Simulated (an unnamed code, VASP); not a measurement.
# ZnBrF in VASP and in the unnamed code

```xyz
3
Lattice="3.4792 0.0000 0.0000 -1.7396 3.0131 0.0000 0.0000 0.0000 28.5939" Properties=species:S:1:pos:R:3 pbc="T T T"
Zn    0.0000    0.0000    9.2289
F     0.0000    2.0087   10.0864
Br    1.7396    1.0044    7.6848
```

Alike in both runs: task single point; functional PBE; k mesh 12 × 12 × 1; no spin polarisation.

|  | VASP | unnamed code |
| --- | --- | --- |
| version | VASP 6.6.1 | unnamed code |
| potentials or method | VASP PAW PBE potentials, release 64 (Zn, F, Br) | plane waves, PAW |
| plane-wave cutoff (eV) | 520 | 420 |
| occupations | gaussian, width 0.01 eV | fixed |
| valence electrons in the cell | 26 | 26 |

|  | VASP | unnamed code | unnamed code less VASP |
| --- | --- | --- | --- |
| gap on the k mesh at the Fermi level (eV) | 2.37 | 2.39 | +0.022 |
| rms of the force components (eV/Å) | 0.127 | 0.116 | -0.0115 |

Atom by atom the forces differ by 0.012 eV/Å (rms over components).

How long it took:

|  | VASP | unnamed code |
| --- | --- | --- |
| wall time | not given | 8.2 s |
| run on | 1 core | 2 threads |
| processor | Intel Xeon Platinum 8488C (Sapphire Rapids) | Arm Neoverse V1 |
| launch command | `mpirun -np 1 vasp_std > vasp.out` | `dft run input.yaml --threads 2 --pin off --max-ram 2764MiB --backend cpu --events-out ev --progress --plain --runs-dir out` |

Each run was timed once on a host shared with other jobs, which can slow it. A time includes anything else that the run computed. The unnamed code was a development build. These times show the scale of the cost.
